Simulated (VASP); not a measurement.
# Al (Fm-3m) in VASP: single point with r2SCAN+rVV10

Aim: the single point of Al with r2SCAN+rVV10.

All numbers are computed with VASP 6.6.1; they aren't measurements. Logs are shortened: lines on timing, memory, paths and dates and some standing lists are left out, and cuts for length are marked.

**1. The cell of the first run**

The structure is cubic, space group Fm-3m (No. 225). The conventional cell has a = 3.986 Å, b = 3.986 Å, c = 3.986 Å, α = 90.00°, β = 90.00°, γ = 90.00°. Within 3.7 Å of Al (site symmetry m-3m) lie 12 Al at 2.82 Å.

**2. Single point, r2SCAN+rVV10**

Input file POSCAR:

```
Al
1.0
    0.0000000000      1.9930568703      1.9930568703
    1.9930568703      0.0000000000      1.9930568703
    1.9930568703      1.9930568703      0.0000000000
Al
1
Direct
    0.0000000000      0.0000000000      0.0000000000
```

Input file INCAR.step1:

```
SYSTEM = Al
PREC     = Accurate       ! precision mode
ENCUT    = 550            ! plane-wave cutoff, eV
ISMEAR   = 0              ! smearing method
SIGMA    = 0.1            ! smearing width, eV
LREAL    = .False.        ! projectors in reciprocal space
LASPH    = .True.         ! aspherical terms in the spheres
NELM     = 120            ! most SCF steps
NBANDS   = 8              ! bands
GGA      = PE             ! functional
ALGO     = Normal         ! electronic algorithm
EDIFF    = 1E-5           ! SCF threshold, eV
LWAVE    = .True.         ! write WAVECAR
LCHARG   = .False.        ! write CHGCAR
GGA_COMPAT= .False.
```

Input file INCAR.step2:

```
SYSTEM = Al
PREC     = Accurate       ! precision mode
ENCUT    = 550            ! plane-wave cutoff, eV
EDIFF    = 1E-6           ! SCF threshold, eV
ISMEAR   = 0              ! smearing method
SIGMA    = 0.1            ! smearing width, eV
LREAL    = .False.        ! projectors in reciprocal space
LASPH    = .True.         ! aspherical terms in the spheres
NELM     = 120            ! most SCF steps
ALGO     = Normal         ! electronic algorithm
ISIF     = 2              ! what is computed and relaxed
LWAVE    = .False.        ! write WAVECAR
LCHARG   = .False.        ! write CHGCAR
METAGGA  = R2SCAN         ! meta-GGA
LMIXTAU  = .True.       
LUSE_VDW = .True.       
IVDW_NL  = 2            
BPARAM   = 11.95        
CPARAM   = 0.0093       
NBANDS   = 8              ! bands
ISTART   = 1            
GGA_COMPAT= .False.
```

Input file KPOINTS:

```
regular mesh
0
Gamma
  18 18 18
  0 0 0
```

Potentials or basis: VASP PAW PBE potentials, release 64 (Al).

Run with:

```sh
$ cat potpaw_PBE.64/Al/POTCAR > POTCAR
$ cp INCAR.step1 INCAR
$ mpirun -np 1 vasp_std > vasp.out
$ cp INCAR.step2 INCAR
$ mpirun -np 1 vasp_std > vasp.out
```

OUTCAR:

```text
SYSTEM = Al
   PREC = Accurate
   ENCUT = 550
   EDIFF = 1E-6
   ISMEAR = 0
   LREAL = .False.
   LASPH = .True.
   NELM = 120
   ISIF = 2
   METAGGA = R2SCAN
   IVDW_NL = 2
   BPARAM = 11.95
   ISTART = 1

 ion  position               nearest neighbor table
   1  0.000  0.000  0.000-

  LATTYP: Found a face centered cubic cell.
 ALAT       =     3.9861137406

  Lattice vectors:

 A1 = (   0.0000000000,   1.9930568703,   1.9930568703)
 A2 = (   1.9930568703,   0.0000000000,   1.9930568703)
 A3 = (   1.9930568703,   1.9930568703,   0.0000000000)

Analysis of symmetry for initial positions (statically):
=====================================================================
 Subroutine PRICEL returns:
 Original cell was already a primitive cell.

 Routine SETGRP: Setting up the symmetry group for a
 face centered cubic supercell.

 Subroutine GETGRP returns: Found 48 space group operations
 (whereof 48 operations were pure point group operations)
 out of a pool of 48 trial point group operations.

The static configuration has the point symmetry O_h .

Analysis of symmetry for dynamics (positions and initial velocities):
=====================================================================
 Subroutine PRICEL returns:
 Original cell was already a primitive cell.

 Routine SETGRP: Setting up the symmetry group for a
 face centered cubic supercell.

 Subroutine GETGRP returns: Found 48 space group operations
 (whereof 48 operations were pure point group operations)
 out of a pool of 48 trial point group operations.

The dynamic configuration has the point symmetry O_h .

 Subroutine INISYM returns: Found 48 space group operations
 (whereof 48 operations are pure point group operations),
 and found     1 'primitive' translations

----------------------------------------------------------------------------------------

                                     Primitive cell

  volume of cell :      15.8339

  direct lattice vectors                    reciprocal lattice vectors
     0.000000000  1.993056870  1.993056870    -0.250870915  0.250870915  0.250870915
     1.993056870  0.000000000  1.993056870     0.250870915 -0.250870915  0.250870915
     1.993056870  1.993056870  0.000000000     0.250870915  0.250870915 -0.250870915

  length of vectors
     2.818608057  2.818608057  2.818608057     0.434521170  0.434521170  0.434521170

[... 79 lines left out ...]
   LREAL  =      F    real-space projection
   EDIFFG = 0.1E-04   stopping-criterion for IOM
   NSW    =      0    number of steps for IOM
   IBRION =     -1    ionic relax: 0-MD 1-quasi-New 2-CG
   NFREE  =      0    steps in history (QN), initial steepest desc. (CG)
   ISIF   =      2    stress and relaxation
   ISYM   =      2    0-nonsym 1-usesym 2-fastsym
   POTIM  = 0.5000    time-step for ionic-motion
   TEBEG  =    0.0;   TEEND  =   0.0 temperature during run
   PSTRESS=    0.0 pullay stress
   NELECT =       3.0000    total number of electrons
   NUPDOWN=      -1.0000    fix difference up-down
   EMIN   =  10.00;   EMAX   =-10.00  energy-range for DOS
   EFERMI =   0.00;   METHOD = LEGACY
   ISMEAR =     0;   SIGMA  =   0.10  broadening in eV -4-tet -1-fermi 0-gaus
   EFERMI_NEDOS =   21; number of points for ismear=-14 and -15
   IALGO  =     38    algorithm
   IMIX   =      4    mixing-type and parameters
     AMIX     =   0.40;   BMIX     =  1.00
     AMIX_MAG =   1.60;   BMIX_MAG =  1.00
  volume/ion in A,a.u.               =      15.83       106.85
  Fermi-wavevector in a.u.,A,eV,Ry     =   0.940269  1.776851 12.028996  0.884106
  Thomas-Fermi vector in A             =   2.067664
   LORBIT       =      0    0 simple, 1 ext, 2 COOP (PROOUT), +10 PAW based schemes
   METAGGA = R2SCAN    functional components
   LHFCALC =     F    Hartree Fock is set to
   AEXX    =    0.0000 exact exchange contribution
   IVDW_NL    =     2    kernel type
   BPARAM     =11.9500
   IVDW    =     0    specifies the selected vdW correction
   LEPSILON=     F    determine dielectric tensor
   LRPA    =     F    only Hartree local field effects (RPA)
 non-spin polarized calculation
 Gauss-broadening in eV      SIGMA  =   0.10
  energy-cutoff  :      550.00
  volume of cell :       15.83
 maximum number of plane-waves:       483
 NGX is ok and might be reduce to    24

 number of electron       3.0000000 magnetization

 Free energy of the ion-electron system (eV)
  ---------------------------------------------------
  ext. energy  EPLUGINS =         0.00000000
  ---------------------------------------------------
  free energy    TOTEN  =        -6.67110907 eV

  energy without entropy =       -6.66859269  energy(sigma->0) =       -6.66985088

 E-fermi :   8.4477     XC(G=0): -11.0667

 val. band max:        8.4404152871   @ k =  -0.3333   0.4444   0.1111
 cond. band min:       8.4890963600   @ k =  -0.3333   0.3889   0.0556
 fundamental gap:      0.0486810729
 Fermi energy:         8.4476579493

 k-point     1 :       0.0000    0.0000    0.0000
  band No.  band energies     occupation
      1      -3.6894      2.00000
      2      22.0021      0.00000
      3      22.0021      0.00000
      4      22.0021      0.00000
      5      24.2395      0.00000
      6      24.2395      0.00000
      7      24.2395      0.00000
      8      26.1106      0.00000
[... 243 lines left out ...]
 k-point    24 :      -0.2222    0.0556    0.0000
  band No.  band energies     occupation
      1      -1.8990      2.00000
      2      12.6224      0.00000
      3      18.6150      0.00000
      4      21.6962      0.00000
      5      23.6394      0.00000
      6      24.7738      0.00000
      7      25.3019      0.00000
      8      27.6524      0.00000

 [... further k-points ...]

------------------------ aborting loop because EDIFF is reached ----------------------------------------

  FORCE on cell =-STRESS in cart. coord.  units (eV):
  Direction    XX          YY          ZZ          XY          YZ          ZX
  --------------------------------------------------------------------------------------
  -------------------------------------------------------------------------------------
  Total       -0.0190267     -0.0190267     -0.0190267     -0.0000000      0.0000000      0.0000000
  in kB       -1.9252439     -1.9252439     -1.9252439     -0.0000000      0.0000000      0.0000000
  external PRESSURE =      -1.9252439 kB  Pullay stress =       0.0000000 kB

 VOLUME and BASIS-vectors are now :
 -----------------------------------------------------------------------------
  energy-cutoff  :      550.00
  volume of cell :       15.83
      direct lattice vectors                 reciprocal lattice vectors
     0.000000000  1.993056870  1.993056870    -0.250870915  0.250870915  0.250870915
     1.993056870  0.000000000  1.993056870     0.250870915 -0.250870915  0.250870915
     1.993056870  1.993056870  0.000000000     0.250870915  0.250870915 -0.250870915

 POSITION                                       TOTAL-FORCE (eV/Angst)
 -----------------------------------------------------------------------------------
      0.00000      0.00000      0.00000        -0.000000     -0.000000     -0.000000
 -----------------------------------------------------------------------------------
    total drift:                                0.000000     -0.000000      0.000000

  FREE ENERGIE OF THE ION-ELECTRON SYSTEM (eV)
  ---------------------------------------------------
  free  energy   TOTEN  =        -6.6711090678 eV

  energy  without entropy=       -6.6685926923  energy(sigma->0) =       -6.66985088
```

It used 82 s of CPU time on 1 thread of Intel(R) Xeon(R) Processor (Emerald Rapids) (shared host).

Results:

```
Free energy            : -6.6711 eV
Pressure               : -0.2 GPa
Band gap on the k mesh : zero (an odd number of electrons rules out a gap without spin polarisation)
```

Caveat: the PAW data sets were made with another functional, which shifts forces and pressure a little.

The gap in the log of VASP goes by the Fermi energy; the results here count the filled bands.